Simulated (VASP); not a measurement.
# Si7ClO15 (a cell with a defect): single point with PBE

The system is Si7ClO15 (a cell with a defect).

```
Si O Cl
1.0
     0.00000    5.08139    7.09441
     5.08139    0.00000    7.09441
     5.08139    5.08139    0.00000
Si O Cl
7 15 1
Direct
  0.25037 0.25450 0.45115
  0.73381 0.74902 0.96320
  0.05557 0.69973 0.13355
  0.60718 0.13970 0.59511
  0.41601 0.83619 0.36258
  0.93876 0.29639 0.89778
  0.01164 0.99074 0.30388
  0.13596 0.24706 0.69295
  0.50566 0.82780 0.10837
  0.94247 0.86460 0.28715
  0.47323 0.20207 0.43999
  0.86044 0.76821 0.05375
  0.21140 0.83326 0.41559
  0.77536 0.27628 0.89997
  0.06389 0.12981 0.09528
  0.58618 0.66923 0.49381
  0.29778 0.08553 0.35755
  0.86546 0.51944 0.92392
  0.23635 0.69517 0.96002
  0.80324 0.14943 0.45937
  0.11468 0.47936 0.30874
  0.69283 0.90723 0.73410
  0.42256 0.35301 0.77838
```

| Item | Value |
| --- | --- |
| Program | VASP 6.6.1 |
| Task | single point |
| Functional | PBE |
| Potentials or basis | VASP PAW PBE potentials, release 64 (Si, O, Cl) |
| Cutoff | 520 eV |
| k mesh | 1 × 1 × 1 |
| Occupations | fermi-dirac, width 0.01 eV |
| Spin | no spin polarisation |
| Dipole correction | no |
| Charge | -3 |
| Further INCAR settings | ALGO = Normal; EDIFF = 1e-06; NBANDS = 80; NELECT = 128.0 |

- Largest force: 0.157 eV/Å

Forces in eV/Å, atoms in the order of the input:
```
Si  -0.008 -0.002  0.007
Si  -0.040 -0.021  0.018
Si   0.055 -0.036 -0.142
Si   0.147 -0.039  0.018
Si   0.001 -0.113 -0.014
Si  -0.002  0.035  0.131
Si   0.060  0.022 -0.016
O    0.011 -0.003 -0.012
O    0.052 -0.003 -0.004
O   -0.029 -0.025  0.010
O    0.020  0.007 -0.040
O    0.009  0.061  0.010
O    0.016  0.000  0.036
O    0.010 -0.049 -0.076
O   -0.006 -0.013  0.004
O   -0.030  0.127 -0.012
O   -0.010  0.009  0.005
O   -0.004 -0.009 -0.006
O   -0.086  0.006  0.080
O   -0.057  0.022  0.005
O   -0.001 -0.001  0.017
O    0.006  0.055 -0.037
Cl  -0.113 -0.030  0.015
```

Levels at points of the mesh, in eV from the Fermi level:
```csv
k point,band 61,band 62,band 63,band 64,band 65,band 66,band 67,band 68
"(0.00, 0.00, 0.00)",-0.57,-0.52,-0.45,-0.32,3.52,5.96,5.98,6.26
```

It took 77 s on 1 thread of Intel Xeon 8481C (shared host), peak memory 0.56 GiB.

Caveat: the k points lie up to 0.98 Å⁻¹ apart, too coarse for converged energies, forces and pressures; the cell carries a net charge on a neutralising background, which shifts energy and pressure; the cell is charged against a uniform background, so pressure and absolute levels hang on convention.
